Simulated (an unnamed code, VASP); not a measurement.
## One calculation of LiTa2O5, two programs

```
Li Ta O
1.0
     7.66308    0.00000    0.00000
    -3.83154    6.63642    0.00000
     0.00000    0.00000    4.42790
Li Ta O
1 2 5
Direct
  0.00000 0.00000 0.00000
  0.33333 0.66667 0.50000
  0.66667 0.33333 0.50000
  0.33333 0.66667 0.00000
  0.00000 0.45433 0.50000
  0.54567 0.54567 0.50000
  0.45433 0.00000 0.50000
  0.66667 0.33333 0.00000
```

Alike in both runs: task relaxation of cell and atoms; functional PBE; k mesh 3 × 3 × 4; occupations gaussian, width 0.1 eV; no spin polarisation.

```csv
,VASP,unnamed code
version,VASP 6.6.1,unnamed code
potentials or method,"VASP PAW PBE potentials, release 64 (Li_sv, Ta_pv, O), cutoff 600 eV","scalar-relativistic, plane waves, PAW"
valence electrons in the cell,55,59
```

|  | VASP | unnamed code | unnamed code less VASP |
| --- | --- | --- | --- |
| gap on the k mesh at the Fermi level, each at its own relaxed structure (eV) | none | none | - |
| relaxed volume (Å³/atom) | 14.12 | 14.08 | -0.037 |
| relaxed cell length with the largest relative difference (Å) | 5.780 | 5.774 | -0.0057 |

A gap of «none» marks a metal or a gap that the smearing closes. VASP's potentials hold 55 valence electrons a cell and the unnamed code's 59, so a difference there can come from the potentials and not from the codes.

Neither program's run includes spin-orbit coupling. Noted on VASP's run: the cutoff is short for stress, so the pressure is rough; the volume moved by over 15 %.

Cost of the runs:

|  | VASP | unnamed code |
| --- | --- | --- |
| wall time | not given | 124 s |
| run on | 1 core | 1 thread |
| processor | AMD EPYC 9R45 (Zen 5) | Arm Neoverse V2 |
| launch command | `mpirun -np 1 vasp_std > vasp.out` | `dft run input.yaml --threads 1 --pin off --max-ram 2560MiB --backend cpu --events-out ev --progress --plain --runs-dir out` |

Each run was timed once on a shared host, so it is rough. The unnamed code's time covers its whole relaxation, of 19 steps. The unnamed code was a development build.
